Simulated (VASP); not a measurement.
Au:

```
CELL_PARAMETERS angstrom
0.00000 0.00000 3.30131
0.00000 3.30131 0.00000
-4.95196 -1.65065 -1.65065
ATOMIC_POSITIONS crystal
Au 0.33333 0.33333 0.66667
Au 0.00000 0.00000 0.00000
Au 0.66667 0.66667 0.33333
```

This isn't the form of Au at room conditions, which is fcc.

* Program: VASP 6.6.1
* Task: relaxation of cell and atoms
* Functional: PBE
* Potentials or basis: VASP PAW PBE potentials, release 64 (Au)
* Cutoff: 600 eV
* k mesh: 14 × 14 × 14
* Occupations: gaussian, width 0.1 eV
* Spin: no spin polarisation

At the start: pressure 0.2 GPa; volume 17.99 Å³/atom.

**Question.** How do energy, volume and symmetry change on relaxing?

**Answer.** Over 20 steps the energy falls by 19.4 meV/atom and the volume is 17.95 Å³/atom (-0.2 %); space group Im-3m (No. 229, to 0.1 Å) before, I4/mmm (No. 139, to 0.1 Å).

The path:
```tsv
step	energy change (eV)	largest force (eV/Å)	pressure (GPa)	volume (Å³)
1	0.0000	0.0000	0.19	53.97
2	-0.0003	0.0000	-0.25	54.14
3	-0.0003	0.0000	-0.31	54.16
4	-0.0005	0.0000	-0.32	54.17
5	-0.0011	0.0000	-0.37	54.18
6	-0.0022	0.0000	-0.43	54.21
7	-0.0041	0.0000	-0.54	54.25
8	-0.0081	0.0000	-0.68	54.30
9	-0.0195	0.0000	-0.57	54.24
10	-0.0563	0.0000	0.86	53.53
11	0.4736	0.0000	17.80	50.06
12	-0.0567	0.0000	0.99	53.47
13	-0.0557	0.0000	1.39	53.30
14	-0.0559	0.0000	1.20	53.37
15	-0.0561	0.0000	0.96	53.45
16	-0.0563	0.0000	0.89	53.48
17	-0.0570	0.0000	0.68	53.56
18	-0.0579	0.0000	0.27	53.72
19	-0.0575	0.0000	-0.52	54.04
20	-0.0581	0.0000	-0.03	53.84
```

Final structure:
```
Au
1.0
     0.00000    0.00000    2.96815
     0.00000    2.96815    0.00000
    -6.11150   -1.48408   -1.48408
Au
3
Direct
  0.33333 0.33333 0.66667
  0.00000 0.00000 0.00000
  0.66667 0.66667 0.33333
```

Caveat: a cell axis changed by over 15 % at a fixed basis, so the end point is rough.

Run time: the PBE cell relaxation behind this (3 atoms in its input) took 36 min on one MPI rank of Intel Xeon 6975P-C (Granite Rapids). Launch command: `mpirun -np 1 vasp_std > vasp.out`. The host was shared with other jobs, which can slow a run.
